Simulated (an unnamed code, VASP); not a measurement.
## Rh: VASP beside the unnamed code

File INCAR:

```
SYSTEM = Rh
PREC     = Accurate       ! precision mode
ENCUT    = 520            ! plane-wave cutoff, eV
EDIFF    = 1E-6           ! SCF threshold, eV
ISMEAR   = 0              ! smearing method
SIGMA    = 0.15           ! smearing width, eV
LREAL    = .FALSE.        ! projectors in reciprocal space
LASPH    = .TRUE.         ! aspherical terms in the spheres
NELM     = 100            ! most SCF steps
ALGO     = Fast           ! electronic algorithm
ISIF     = 2              ! what is computed and relaxed
LWAVE    = .FALSE.        ! write WAVECAR
LCHARG   = .FALSE.        ! write CHGCAR
GGA      = PS             ! functional
NBANDS   = 22             ! bands
```

Contents of KPOINTS:

```
regular mesh
0
G
  18 18 12
  0 0 0
```

File POSCAR:

```
Rh
1.0
    2.7309790422      0.0000000000      0.0000000000
   -1.3654895211      2.3650972278      0.0000000000
    0.0000000000      0.0000000000      4.4284890000
Rh
2
Direct
    0.5800301394      0.2699109936      0.7500000000
    0.3333333333      0.6666666667      0.2500000000
```

Input for the unnamed code:

```yaml
crystal:
  lattice:
    - [2.7309790422, 0.0, 0.0]
    - [-1.3654895211, 2.3650972278, 0.0]
    - [0.0, 0.0, 4.428489]
  atoms:
    - { symbol: Rh, position: [0.5800301394, 0.2699109936, 0.75] }
    - { symbol: Rh, position: [0.3333333333, 0.6666666667, 0.25] }
basis:
  ecutwfc: 420
kpoints:
  mp_grid: { grid: [18, 18, 12] }
hamiltonian:
  xc: pbesol
scf:
  occupations: { method: gaussian, width: 0.15 }
output:
  forces: true
  stress: true
  eigenvalues: true
```

Alike in both runs: task single point; functional PBEsol; k mesh 18 × 18 × 12; occupations gaussian, width 0.15 eV; no spin polarisation.

|  | VASP | unnamed code |
| --- | --- | --- |
| version | VASP 6.6.1 | unnamed code |
| potentials or method | VASP PAW PBE potentials, release 64 (Rh_pv) | scalar-relativistic, plane waves, PAW |
| plane-wave cutoff (eV) | 520 | 420 |
| valence electrons in the cell | 30 | 34 |

```csv
,VASP,unnamed code,unnamed code less VASP
gap on the k mesh at the Fermi level (eV),none,none,-
pressure (GPa),-12.5,-12.4,+0.08
"traceless stress, the component that is largest in VASP (GPa)",-1.51,-1.50,+0.004
rms of the force components (eV/Å),0.384,0.384,-0.0002
```

VASP's potentials were made for PBE, not for PBEsol. Atom by atom the forces differ by 0.000 eV/Å (rms over components). A gap of «none» marks a metal or a gap that the smearing closes. With one functional, cell and mesh, what is left measures potentials, basis and numerics. VASP's potentials hold 30 valence electrons a cell and the unnamed code's 34, so a difference there can come from the potentials and not from the codes.

Time and hardware:

- unnamed code: 20 s of wall time on 1 thread of an AMD EPYC 7R43 (Zen 3), started by `dft run input.yaml --threads 1 --pin off --max-ram 2560MiB --backend cpu --events-out ev --progress --plain --runs-dir out`.

Each run was timed once on a shared host, so it is rough. A run may also have computed things that aren't shown. The unnamed code was a development build.
